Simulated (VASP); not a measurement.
Wanted: the native input for a VASP 6.6.1 run.

- Task: relaxation of cell and atoms
- Functional: PBE
- Potentials or basis: VASP PAW PBE potentials, release 64 (In_d, Ga_d, Te)
- Cutoff: 600 eV
- k mesh: 6 × 6 × 2
- Occupations: gaussian, width 0.1 eV
- Spin: no spin polarisation
- Dipole correction: no
- Further INCAR settings: ALGO = Normal; EDIFF = 1e-06; IBRION = 2; EDIFFG = -0.04; NSW = 90; ISIF = 3

The structure of InGaTe3 lies in POSCAR:

```
InGaTe3
1.0
    4.2460764000      0.0000000000      0.0000000000
   -2.1230382000      3.6772100300      0.0000000000
    0.0000000000      0.0000000000      9.5563785000
In Ga Te
1 1 3
Direct
    0.0000000000      0.0000000000      0.2412417600
    0.0000000000      0.0000000000      0.0563878900
    0.3333333300      0.6666666700      0.7433570300
    0.6666666700      0.3333333300      0.7433570300
    0.0000000000      0.0000000000      0.8705035200
```

The cell was generated, and may not be a known phase.

These files were run (other wordings do the same):

INCAR

```
ALGO = Normal
EDIFF = 1E-6
EDIFFG = -0.04
ENCUT = 600
GGA = PE
IBRION = 2
ISIF = 3
ISMEAR = 0
LASPH = T
LCHARG = F
LREAL = F
LWAVE = F
NELM = 60
NSW = 90
PREC = Accurate
SIGMA = 0.1
```

KPOINTS

```
k-points
0
Gamma
  6 6 2
```

Potentials or basis: VASP PAW PBE potentials, release 64 (In_d, Ga_d, Te).

Command:

```sh
$ cat potpaw_PBE.64/In_d/POTCAR potpaw_PBE.64/Ga_d/POTCAR potpaw_PBE.64/Te/POTCAR > POTCAR
$ mpirun -np 1 vasp_std > vasp.out
```

Results of the run:

* Relaxed cell: a = 5.547 Å, b = 5.547 Å, c = 11.633 Å, α = 90.00°, β = 90.00°, γ = 120.00°
* Space group after relaxing (to 0.1 Å): P6mm (No. 183)
* Pressure after relaxing: -0.1 GPa
* Largest force after relaxing: 0.034 eV/Å
* Band gap on the k mesh: zero (bands 22 and 23 overlap by 0.02 eV)

Caveat: semilocal functionals underestimate gaps, and a narrow one can read as zero; spin-orbit coupling is left out, which moves the levels of the heavy elements.

Run time: 56 min on 1 thread of Intel(R) Xeon(R) Platinum 8259CL CPU @ 2.50GHz (Skylake/Cascade Lake), with other jobs on the host, peak memory 0.38 GiB.
